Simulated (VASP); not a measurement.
# InGa3As4 (P-43m) in VASP: notebook, part 2 of 3

VASP 6.6.1.

## Step 3: Single point, PBE

This run uses another cell than the first one, of 25.16 Å³/atom.

The input, INCAR:

```
SYSTEM = InGa3As4
PREC = Accurate ; ENCUT = 520
EDIFF = 1E-6 ; ISMEAR = -1
SIGMA = 0.02 ; LREAL = .False.
LASPH = .True. ; NELM = 80
ALGO = Normal ; ISIF = 2
LWAVE = .False. ; LCHARG = .False.
GGA = PE ; NBANDS = 46
```

The input, KPOINTS:

```
Automatic mesh
0
Gamma
  4 4 4
  0 0 0
```

The input, POSCAR:

```
InGa3As4
1.0
    5.8604805391      0.0000000000      0.0000000000
    0.0000000000      5.8604805391      0.0000000000
    0.0000000000      0.0000000000      5.8604805391
Ga As In
3 4 1
Direct
    0.5000000000      0.0000000000      0.0000000000
    0.0000000000      0.5000000000      0.0000000000
    0.0000000000      0.0000000000      0.5000000000
    0.7592929065      0.2407070935      0.2407070935
    0.2407070935      0.7592929065      0.2407070935
    0.2407070935      0.2407070935      0.7592929065
    0.7592929065      0.7592929065      0.7592929065
    0.5000000000      0.5000000000      0.5000000000
```

Potentials or basis: VASP PAW PBE potentials, release 64 (Ga_d, As, In_d).

Command:

```console
cat potpaw_PBE.64/Ga_d/POTCAR potpaw_PBE.64/As/POTCAR potpaw_PBE.64/In_d/POTCAR > POTCAR
mpirun -np 1 vasp_std > vasp.out
```

It took 95 s on 1 thread of AMD EPYC 7R13 (Zen 3), shared host; peak memory 0.34 GiB.

The run converged. Its results:

| Item | Value |
| --- | --- |
| Free energy | -32.3875 eV |
| Pressure | 0.2 GPa |
| Largest force | 0.005 eV/Å |
| Band gap on the k mesh | zero (filled and empty bands touch) |

Forces in eV/Å, atoms in the order of the input:
```
Ga   0.000  0.000  0.000
Ga   0.000  0.000  0.000
Ga   0.000  0.000  0.000
As  -0.003  0.003  0.003
As   0.003 -0.003  0.003
As   0.003  0.003 -0.003
As  -0.003 -0.003 -0.003
In   0.000  0.000  0.000
```

Levels at points of the mesh, in eV from the Fermi level:
```
           k point  band 33  band 34  band 35  band 36  band 37  band 38  band 39  band 40
(0.00, 0.00, 0.00)    -2.36    -0.17    -0.01    -0.01    -0.01     1.58     1.58     1.58
(0.50, 0.00, 0.00)    -1.66    -1.66    -1.32    -1.32     1.99     2.07     2.85     3.11
(0.50, 0.50, 0.00)    -1.39    -1.10    -0.94    -0.94     2.27     2.27     2.78     2.79
(0.50, 0.50, 0.50)    -1.12    -0.79    -0.79    -0.79     0.68     0.68     0.68     1.21
```

Caveat: semilocal functionals underestimate gaps, so a narrow gap can read as zero; spin-orbit coupling is left out, which moves the levels of the heavy elements.

## Step 4: Single point, r2SCAN

The input, POSCAR:

```
InGa3As4
1.0
    5.7792007558      0.0000000000      0.0000000000
    0.0000000000      5.7792007558      0.0000000000
    0.0000000000      0.0000000000      5.7792007558
Ga As In
3 4 1
Direct
    0.5000000000      0.0000000000      0.0000000000
    0.0000000000      0.5000000000      0.0000000000
    0.0000000000      0.0000000000      0.5000000000
    0.7595397503      0.2404602497      0.2404602497
    0.2404602497      0.7595397503      0.2404602497
    0.2404602497      0.2404602497      0.7595397503
    0.7595397503      0.7595397503      0.7595397503
    0.5000000000      0.5000000000      0.5000000000
```

The input, INCAR.step1:

```
ALGO = Normal ; EDIFF = 1E-4
ENCUT = 520 ; GGA = PE
ISMEAR = -1 ; LASPH = True
LCHARG = False ; LREAL = False
LWAVE = True ; NBANDS = 46
NELM = 80 ; PREC = Accurate
SIGMA = 0.02
```

The input, INCAR.step2:

```
ALGO = Normal ; EDIFF = 1E-6
ENCUT = 520 ; ISIF = 2
ISMEAR = -1 ; ISTART = 1
LASPH = True ; LCHARG = False
LMIXTAU = True ; LREAL = False
LWAVE = False ; METAGGA = R2SCAN
NBANDS = 46 ; NELM = 80
PREC = Accurate ; SIGMA = 0.02
```

The input, KPOINTS:

```
k-points
0
Gamma
  4 4 4
```

Potentials or basis: VASP PAW PBE potentials, release 64 (Ga_d, As, In_d).

Command:

```console
cat potpaw_PBE.64/Ga_d/POTCAR potpaw_PBE.64/As/POTCAR potpaw_PBE.64/In_d/POTCAR > POTCAR
cp INCAR.step1 INCAR
mpirun -np 1 vasp_std > vasp.out
cp INCAR.step2 INCAR
mpirun -np 1 vasp_std > vasp.out
```

OUTCAR:

```text
EDIFF = 1E-6
   ENCUT = 520
   ISIF = 2
   ISMEAR = -1
   ISTART = 1
   LASPH = True
   LREAL = False
   METAGGA = R2SCAN
   NELM = 80
   PREC = Accurate

 ion  position               nearest neighbor table
   1  0.500  0.000  0.000-   4 2.47   5 2.47   6 2.47   7 2.47
   2  0.000  0.500  0.000-   4 2.47   5 2.47   6 2.47   7 2.47
   3  0.000  0.000  0.500-   4 2.47   5 2.47   6 2.47   7 2.47
   4  0.760  0.240  0.240-   1 2.47   2 2.47   3 2.47   8 2.60
   5  0.240  0.760  0.240-   1 2.47   2 2.47   3 2.47   8 2.60
   6  0.240  0.240  0.760-   1 2.47   2 2.47   3 2.47   8 2.60
   7  0.760  0.760  0.760-   1 2.47   2 2.47   3 2.47   8 2.60
   8  0.500  0.500  0.500-   4 2.60   5 2.60   6 2.60   7 2.60

  LATTYP: Found a simple cubic cell.
 ALAT       =     5.7792007558

  Lattice vectors:

 A1 = (   5.7792007558,   0.0000000000,   0.0000000000)
 A2 = (   0.0000000000,   5.7792007558,   0.0000000000)
 A3 = (   0.0000000000,   0.0000000000,   5.7792007558)

Analysis of symmetry for initial positions (statically):
=====================================================================
 Subroutine PRICEL returns:
 Original cell was already a primitive cell.

 Routine SETGRP: Setting up the symmetry group for a
 simple cubic supercell.

 Subroutine GETGRP returns: Found 24 space group operations
 (whereof 24 operations were pure point group operations)
 out of a pool of 48 trial point group operations.

The static configuration has the point symmetry T_d .

Analysis of symmetry for dynamics (positions and initial velocities):
=====================================================================
 Subroutine PRICEL returns:
 Original cell was already a primitive cell.

 Routine SETGRP: Setting up the symmetry group for a
 simple cubic supercell.

 Subroutine GETGRP returns: Found 24 space group operations
 (whereof 24 operations were pure point group operations)
 out of a pool of 48 trial point group operations.

The dynamic configuration has the point symmetry T_d .

 Subroutine INISYM returns: Found 24 space group operations
 (whereof 24 operations are pure point group operations),
 and found     1 'primitive' translations

----------------------------------------------------------------------------------------

                                     Primitive cell

  volume of cell :     193.0205

  direct lattice vectors                    reciprocal lattice vectors
     5.779200756  0.000000000  0.000000000     0.173034307  0.000000000  0.000000000
     0.000000000  5.779200756  0.000000000     0.000000000  0.173034307  0.000000000
     0.000000000  0.000000000  5.779200756     0.000000000  0.000000000  0.173034307

  length of vectors
     5.779200756  5.779200756  5.779200756     0.173034307  0.173034307  0.173034307

  position of ions in fractional coordinates (direct lattice)
     0.500000000  0.000000000  0.000000000
     0.000000000  0.500000000  0.000000000
     0.000000000  0.000000000  0.500000000
     0.759539750  0.240460250  0.240460250
     0.240460250  0.759539750  0.240460250
     0.240460250  0.240460250  0.759539750
[... 44 lines left out ...]
  0.500000  0.000000  0.000000      3.000000
  0.250000  0.250000  0.000000     12.000000
  0.500000  0.250000  0.000000     12.000000
  0.500000  0.500000  0.000000      3.000000
  0.250000  0.250000  0.250000      8.000000
  0.500000  0.250000  0.250000     12.000000
  0.500000  0.500000  0.250000      6.000000
  0.500000  0.500000  0.500000      1.000000
   k-points           NKPTS =     10   k-points in BZ     NKDIM =     10   number of bands    NBANDS=     46
   number of dos      NEDOS =    301   number of ions     NIONS =      8
   total plane-waves  NPLWV = 110592
   dimension x,y,z NGX =    48 NGY =   48 NGZ =   48
   dimension x,y,z NGXF=    96 NGYF=   96 NGZF=   96
   ions per type =               3   4   1
   NGX,Y,Z   is equivalent  to a cutoff of  13.81, 13.81, 13.81 a.u.
   NGXF,Y,Z  is equivalent  to a cutoff of  27.62, 27.62, 27.62 a.u.
 SYSTEM =  unknown system
   PREC   = accura    normal or accurate (medium, high low for compatibility)
   ISTART =      1    job   : 0-new  1-cont  2-samecut
   ICHARG =      0    charge: 1-file 2-atom 10-const
   ISPIN  =      1    spin polarized calculation?
   LNONCOLLINEAR =      F non collinear calculations
   LSORBIT =      F    spin-orbit coupling
   LASPH  =      T    aspherical Exc in radial PAW
   ENCUT  =  520.0 eV  38.22 Ry    6.18 a.u.  10.75 10.75 10.75*2*pi/ulx,y,z
   NELM   =     80;   NELMIN=  2; NELMDL=  0     # of ELM steps
   EDIFF  = 0.1E-05   stopping-criterion for ELM
   LREAL  =      F    real-space projection
   EDIFFG = 0.1E-04   stopping-criterion for IOM
   NSW    =      0    number of steps for IOM
   IBRION =     -1    ionic relax: 0-MD 1-quasi-New 2-CG
   NFREE  =      0    steps in history (QN), initial steepest desc. (CG)
   ISIF   =      2    stress and relaxation
   ISYM   =      2    0-nonsym 1-usesym 2-fastsym
   POTIM  = 0.5000    time-step for ionic-motion
   TEBEG  =    0.0;   TEEND  =   0.0 temperature during run
   PSTRESS=    0.0 pullay stress
   NELECT =      72.0000    total number of electrons
   NUPDOWN=      -1.0000    fix difference up-down
   EMIN   =  10.00;   EMAX   =-10.00  energy-range for DOS
   EFERMI =   0.00;   METHOD = LEGACY
   ISMEAR =    -1;   SIGMA  =   0.02  broadening in eV -4-tet -1-fermi 0-gaus
   EFERMI_NEDOS =   21; number of points for ismear=-14 and -15
   IALGO  =     38    algorithm
   IMIX   =      4    mixing-type and parameters
     AMIX     =   0.40;   BMIX     =  1.00
     AMIX_MAG =   1.60;   BMIX_MAG =  1.00
  volume/ion in A,a.u.               =      24.13       162.82
  Fermi-wavevector in a.u.,A,eV,Ry     =   1.178468  2.226982 18.895600  1.388787
  Thomas-Fermi vector in A             =   2.314797
   LORBIT       =      0    0 simple, 1 ext, 2 COOP (PROOUT), +10 PAW based schemes
   METAGGA = R2SCAN    functional components
   LHFCALC =     F    Hartree Fock is set to
   AEXX    =    0.0000 exact exchange contribution
   IVDW    =     0    specifies the selected vdW correction
   LEPSILON=     F    determine dielectric tensor
   LRPA    =     F    only Hartree local field effects (RPA)
 non-spin polarized calculation
  energy-cutoff  :      520.00
  volume of cell :      193.02
 maximum number of plane-waves:      5232
 NGX is ok and might be reduce to    48
   NGX = 21   NGY = 21   NGZ = 21

 number of electron      72.0000047 magnetization

 Free energy of the ion-electron system (eV)
  ---------------------------------------------------
  ext. energy  EPLUGINS =         0.00000000
  ---------------------------------------------------
  free energy    TOTEN  =      -119.04888298 eV

  energy without entropy =     -119.04888295  energy(sigma->0) =     -119.04888296

 E-fermi :   4.0318     XC(G=0): -10.0355

 val. band max:        3.7484662054   @ k =   0.0000   0.0000   0.0000
 cond. band min:       4.2932135631   @ k =   0.0000   0.0000   0.0000
 fundamental gap:      0.5447473577
 Fermi energy:         4.0318188185

 k-point     1 :       0.0000    0.0000    0.0000
  band No.  band energies     occupation
      1     -11.5853      2.00000
      2     -11.5853      2.00000
      3     -11.5853      2.00000
      4     -11.4881      2.00000
      5     -11.4881      2.00000
      6     -11.4881      2.00000
[... 479 lines left out ...]
     45       8.8473      0.00000
     46       8.8491      0.00000

------------------------ aborting loop because EDIFF is reached ----------------------------------------

  FORCE on cell =-STRESS in cart. coord.  units (eV):
  Direction    XX          YY          ZZ          XY          YZ          ZX
  --------------------------------------------------------------------------------------
  -------------------------------------------------------------------------------------
  Total        0.0526882      0.0526882      0.0526882     -0.0000000     -0.0000000      0.0000000
  in kB        0.4373410      0.4373410      0.4373410     -0.0000000     -0.0000000      0.0000000
  external PRESSURE =       0.4373410 kB  Pullay stress =       0.0000000 kB

 VOLUME and BASIS-vectors are now :
 -----------------------------------------------------------------------------
  energy-cutoff  :      520.00
  volume of cell :      193.02
      direct lattice vectors                 reciprocal lattice vectors
     5.779200756  0.000000000  0.000000000     0.173034307  0.000000000  0.000000000
     0.000000000  5.779200756  0.000000000     0.000000000  0.173034307  0.000000000
     0.000000000  0.000000000  5.779200756     0.000000000  0.000000000  0.173034307

 POSITION                                       TOTAL-FORCE (eV/Angst)
 -----------------------------------------------------------------------------------
      2.88960      0.00000      0.00000         0.000000     -0.000000     -0.000000
      0.00000      2.88960      0.00000        -0.000000     -0.000000      0.000000
      0.00000      0.00000      2.88960         0.000000      0.000000     -0.000000
      4.38953      1.38967      1.38967        -0.002051      0.002051      0.002051
      1.38967      4.38953      1.38967         0.002051     -0.002051      0.002051
      1.38967      1.38967      4.38953         0.002051      0.002051     -0.002051
      4.38953      4.38953      4.38953        -0.002051     -0.002051     -0.002051
      2.88960      2.88960      2.88960         0.000000     -0.000000     -0.000000
 -----------------------------------------------------------------------------------
    total drift:                                0.000000      0.000000      0.000000

  FREE ENERGIE OF THE ION-ELECTRON SYSTEM (eV)
  ---------------------------------------------------
  free  energy   TOTEN  =      -119.0488829837 eV

  energy  without entropy=     -119.0488829452  energy(sigma->0) =     -119.04888296
```

Run time: 6.5 min. Hardware: 1 thread of AMD EPYC 7R13 (Zen 3), shared host; peak memory 0.38 GiB.

What came out:

```
Free energy            : -119.0489 eV
Pressure               : 0.0 GPa
Largest force          : 0.004 eV/Å
Band gap on the k mesh : 0.54 eV
```

Forces on the atoms (eV/Å):
```
Ga   0.000  0.000  0.000
Ga   0.000  0.000  0.000
Ga   0.000  0.000  0.000
As  -0.002  0.002  0.002
As   0.002 -0.002  0.002
As   0.002  0.002 -0.002
As  -0.002 -0.002 -0.002
In   0.000  0.000  0.000
```

Caveat: the PAW data sets were made with another functional, which shifts forces and pressure a little; spin-orbit coupling is left out, which moves the levels of the heavy elements.

## Step 5: Single point, r2SCAN

POSCAR is that of step 4.

The input, INCAR.step1:

```
SYSTEM = InGa3As4
ALGO = Normal ; EDIFF = 1E-4
ENCUT = 520 ; GGA = PE
ISMEAR = -1 ; LASPH = .TRUE.
LCHARG = .FALSE. ; LREAL = .FALSE.
LWAVE = .TRUE. ; NBANDS = 46
NELM = 100 ; PREC = Accurate
SIGMA = 0.02
```

The input, INCAR.step2:

```
SYSTEM = InGa3As4
ALGO = Normal ; EDIFF = 1E-6
ENCUT = 520 ; ISIF = 2
ISMEAR = -1 ; ISTART = 1
LASPH = .TRUE. ; LCHARG = .FALSE.
LMIXTAU = .TRUE. ; LREAL = .FALSE.
LWAVE = .FALSE. ; METAGGA = R2SCAN
NBANDS = 46 ; NELM = 100
PREC = Accurate ; SIGMA = 0.02
```

The input, KPOINTS:

```
k-points
0
G
  4 4 4
  0 0 0
```

Command:

```console
cat potpaw_PBE.64/Ga_d/POTCAR potpaw_PBE.64/As/POTCAR potpaw_PBE.64/In_d/POTCAR > POTCAR
cp INCAR.step1 INCAR
mpirun -np 1 vasp_std > vasp.out
cp INCAR.step2 INCAR
mpirun -np 1 vasp_std > vasp.out
```

Run time: 6.7 min. Hardware: 1 thread of AMD EPYC 7R13 (Zen 3), shared host; peak memory 0.37 GiB.

The run converged. Its results:

| Item | Value |
| --- | --- |
| Free energy | -119.0489 eV |
| Pressure | 0.0 GPa |
| Largest force | 0.004 eV/Å |
| Band gap on the k mesh | 0.54 eV |

Forces on the atoms (eV/Å):
```
Ga   0.000  0.000  0.000
Ga   0.000  0.000  0.000
Ga   0.000  0.000  0.000
As  -0.002  0.002  0.002
As   0.002 -0.002  0.002
As   0.002  0.002 -0.002
As  -0.002 -0.002 -0.002
In   0.000  0.000  0.000
```

Levels at points of the mesh, in eV from the valence-band top:
```
           k point  band 33  band 34  band 35  band 36  band 37  band 38  band 39  band 40
(0.00, 0.00, 0.00)    -2.57     0.00     0.00     0.00     0.54     1.81     1.81     1.81
(0.50, 0.00, 0.00)    -1.81    -1.81    -1.43    -1.43     2.29     2.33     3.32     3.64
(0.50, 0.50, 0.00)    -1.52    -1.19    -1.01    -1.01     2.71     2.71     3.27     3.31
(0.50, 0.50, 0.50)    -1.22    -0.85    -0.85    -0.85     1.13     1.13     1.13     1.74
```

Caveat: the PAW data sets were made with another functional, which shifts forces and pressure a little; spin-orbit coupling is left out, which moves the levels of the heavy elements.

(Part 2 of 3 ends here.)
